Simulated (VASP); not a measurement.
# Se (P3_221) in VASP: notebook, part 2 of 2

VASP 6.6.1. The steps go on from the part before.

## Step 3: Electric field gradients, LDA (equal xx and yy strain of +3 %)

INCAR

```
SYSTEM = Se
PREC = Accurate
ENCUT = 400
EDIFF = 1E-8
ISMEAR = -1
SIGMA = 0.03
LREAL = .FALSE.
LASPH = .TRUE.
NELM = 120
ALGO = Normal
ISIF = 2
LWAVE = .FALSE.
LCHARG = .FALSE.
LEFG = .TRUE.
NBANDS = 16
GGA_COMPAT = .FALSE.
```

KPOINTS

```
Automatic mesh
0
G
  8 8 6
  0 0 0
```

POSCAR

```
Se
1.0
    4.4858247679      0.0000000000      0.0000000000
   -2.2429123840      3.8848382060      0.0000000000
    0.0000000000      0.0000000000      4.9494500000
Se
3
Direct
    0.2170000000      0.0000000000      0.1666666667
    0.0000000000      0.2170000000      0.8333333333
    0.7830000000      0.7830000000      0.5000000000
```

Potentials or basis: VASP PAW LDA potentials, release 64 (Se).

Run with:

```sh
$ cat potpaw_LDA.64/Se/POTCAR > POTCAR
$ mpirun -np 1 vasp_std > vasp.out
```

OUTCAR:

```text
SYSTEM = Se
   PREC = Accurate
   ENCUT = 400
   EDIFF = 1E-8
   ISMEAR = -1
   LREAL = .FALSE.
   LASPH = .TRUE.
   NELM = 120
   ISIF = 2

 ion  position               nearest neighbor table
   1  0.217  0.000  0.167-   3 2.36   2 2.36
   2  0.000  0.217  0.833-   3 2.36   1 2.36
   3  0.783  0.783  0.500-   1 2.36   2 2.36

  LATTYP: Found a hexagonal cell.
 ALAT       =     4.4858247679
 C/A-ratio  =     1.1033533979

  Lattice vectors:

 A1 = (   4.4858247679,   0.0000000000,   0.0000000000)
 A2 = (  -2.2429123840,   3.8848382060,   0.0000000000)
 A3 = (   0.0000000000,   0.0000000000,   4.9494500000)

Analysis of symmetry for initial positions (statically):
=====================================================================
 Subroutine PRICEL returns:
 Original cell was already a primitive cell.

 Routine SETGRP: Setting up the symmetry group for a
 hexagonal supercell.

 Subroutine GETGRP returns: Found  6 space group operations
 (whereof  2 operations were pure point group operations)
 out of a pool of 24 trial point group operations.

The static configuration has the point symmetry C_2 .
 The point group associated with its full space group is D_3 .

Analysis of symmetry for dynamics (positions and initial velocities):
=====================================================================
 Subroutine PRICEL returns:
 Original cell was already a primitive cell.

 Routine SETGRP: Setting up the symmetry group for a
 hexagonal supercell.

 Subroutine GETGRP returns: Found  6 space group operations
 (whereof  2 operations were pure point group operations)
[... 162 lines left out ...]
      1     -13.6143      2.00000
      2      -9.5306      2.00000
      3      -9.5306      2.00000
      4      -1.7506      2.00000
      5      -1.7506      2.00000
      6      -1.5110      2.00000
[... 433 lines left out ...]
      3      -8.9528      2.00000
      4      -2.9326      2.00000
      5      -2.6864      2.00000
      6      -1.0770      2.00000
[... 8 lines left out ...]
     15      10.4761      0.00000
     16      11.3758      0.00000

 [... further k-points ...]
[... 5 lines left out ...]
  --------------------------------------------------------------------------------------
  -------------------------------------------------------------------------------------
  Total       -0.7961453     -0.7961453     -0.1389557      0.0000000      0.0000000      0.0000000
  in kB      -14.7887247    -14.7887247     -2.5811596      0.0000000      0.0000000      0.0000000
  external PRESSURE =     -10.7195363 kB  Pullay stress =       0.0000000 kB

 VOLUME and BASIS-vectors are now :
 -----------------------------------------------------------------------------
  energy-cutoff  :      400.00
  volume of cell :       86.25
      direct lattice vectors                 reciprocal lattice vectors
     4.485824768  0.000000000  0.000000000     0.222924446  0.128705489  0.000000000
    -2.242912384  3.884838206  0.000000000     0.000000000  0.257410977  0.000000000
     0.000000000  0.000000000  4.949450000     0.000000000  0.000000000  0.202042651

 POSITION                                       TOTAL-FORCE (eV/Angst)
 -----------------------------------------------------------------------------------
      0.97342      0.00000      0.82491         0.349180     -0.000000      0.000000
     -0.48671      0.84301      4.12454        -0.174590      0.302399     -0.000000
      1.75620      3.04183      2.47472        -0.174590     -0.302399     -0.000000
 -----------------------------------------------------------------------------------
    total drift:                                0.000003      0.000005     -0.000000

  FREE ENERGIE OF THE ION-ELECTRON SYSTEM (eV)
  ---------------------------------------------------
  free  energy   TOTEN  =       -12.2468341877 eV

  energy  without entropy=      -12.2468341875  energy(sigma->0) =      -12.24683419

 Electric field gradients (V/A^2)
---------------------------------------------------------------------
 ion       V_xx      V_yy      V_zz      V_xy      V_xz      V_yz
---------------------------------------------------------------------
   1     165.189  -341.863   176.673    -0.001    -0.000  -333.567
   2    -215.099    38.425   176.673  -219.561   288.878   166.784
   3    -215.098    38.426   176.672   219.558  -288.878   166.784
---------------------------------------------------------------------

 Electric field gradients after diagonalization (V/A^2)
 (convention: |V_zz| > |V_xx| > |V_yy|)
----------------------------------------------------------------------
 ion       V_xx      V_yy      V_zz     asymmetry (V_yy - V_xx)/ V_zz
----------------------------------------------------------------------
   1     339.883   165.189  -505.072       0.346
   2     339.883   165.189  -505.072       0.346
   3     339.882   165.188  -505.070       0.346
----------------------------------------------------------------------

           NMR quadrupolar parameters

 Cq : quadrupolar parameter    Cq=e*Q*V_zz/h
 eta: asymmetry parameters     (V_yy - V_xx)/ V_zz
 Q  : nuclear electric quadrupole moment in mb (millibarn)
----------------------------------------------------------------------
 ion       Cq(MHz)       eta       Q (mb)
----------------------------------------------------------------------
   1      -1.221       0.346       1.000
   2      -1.221       0.346       1.000
   3      -1.221       0.346       1.000
----------------------------------------------------------------------
```

Wall time 46 s (1 thread of Intel Xeon 8481C, shared host); peak memory 0.17 GiB.

Results:

- Free energy: -12.2468 eV
- Pressure: -1.1 GPa
- Largest force: 0.349 eV/Å
- Band gap on the k mesh: 1.13 eV (least direct gap 1.24 eV)
- Largest electric field gradient by atom: Se -505.1 V/Å²

Forces on the atoms (eV/Å):
```
Se   0.349  0.000  0.000
Se  -0.175  0.302  0.000
Se  -0.175 -0.302  0.000
```

Electric field gradients, principal values (V/Å²):
```tsv
atom	least	middle	greatest (by size)
1 Se	165.189	339.883	-505.072
2 Se	165.189	339.883	-505.072
3 Se	165.188	339.882	-505.070
```

Caveat: the cell differs from its parent crystal (equal xx and yy strain of +3 %); without QUAD_EFG the Cq values of the log hold for a quadrupole moment of 1 mb, not for the nuclei. A k mesh can miss the band edges.
